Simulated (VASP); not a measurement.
Crystal: Sn.

```xyz
1
Lattice="-1.8946 1.8946 1.8946 1.8946 -1.8946 1.8946 1.8946 1.8946 -1.8946" Properties=species:S:1:pos:R:3 pbc="T T T"
Sn    0.0000    0.0000    0.0000
```

This isn't the form of Sn at room conditions, which is tetragonal (white tin).

| Item | Value |
| --- | --- |
| Program | VASP 6.6.1 |
| Task | relaxation of cell and atoms |
| Functional | LDA |
| Potentials or basis | VASP PAW LDA potentials, release 64 (Sn_d) |
| Cutoff | 500 eV |
| k mesh | 12 × 12 × 12 |
| Occupations | fermi-dirac, width 0.1 eV |
| Spin | no spin polarisation |

At the start: pressure -3.5 GPa; volume 27.20 Å³/atom.

Q: Where does the relaxation end?

A: Over 3 steps the energy falls by 20.8 meV/atom and the volume is 25.40 Å³/atom (-6.6 %); space group Im-3m (No. 229, to 0.1 Å) before and after.

The path:
| step | energy change (eV) | largest force (eV/Å) | pressure (GPa) | volume (Å³) |
| --- | --- | --- | --- | --- |
| 1 | 0.0000 | 0.0000 | -3.46 | 27.20 |
| 2 | -0.0193 | 0.0000 | 1.09 | 24.96 |
| 3 | -0.0208 | 0.0000 | 0.01 | 25.40 |

Final structure:
```cif
data_structure
_symmetry_space_group_name_H-M 'P 1'
_symmetry_Int_Tables_number 1
_cell_length_a 3.2073
_cell_length_b 3.2073
_cell_length_c 3.2073
_cell_angle_alpha 109.471
_cell_angle_beta 109.471
_cell_angle_gamma 109.471
_cell_volume 25.40
loop_
_atom_site_label
_atom_site_type_symbol
_atom_site_fract_x
_atom_site_fract_y
_atom_site_fract_z
_atom_site_occupancy
Sn1 Sn 0.00000 0.00000 0.00000 1
```

Timing: the LDA cell relaxation behind this took 18 s of wall time on one MPI rank of Intel Xeon (Emerald Rapids). Command: `mpirun -np 1 vasp_std > vasp.out`. The host was shared, so the time is rough.
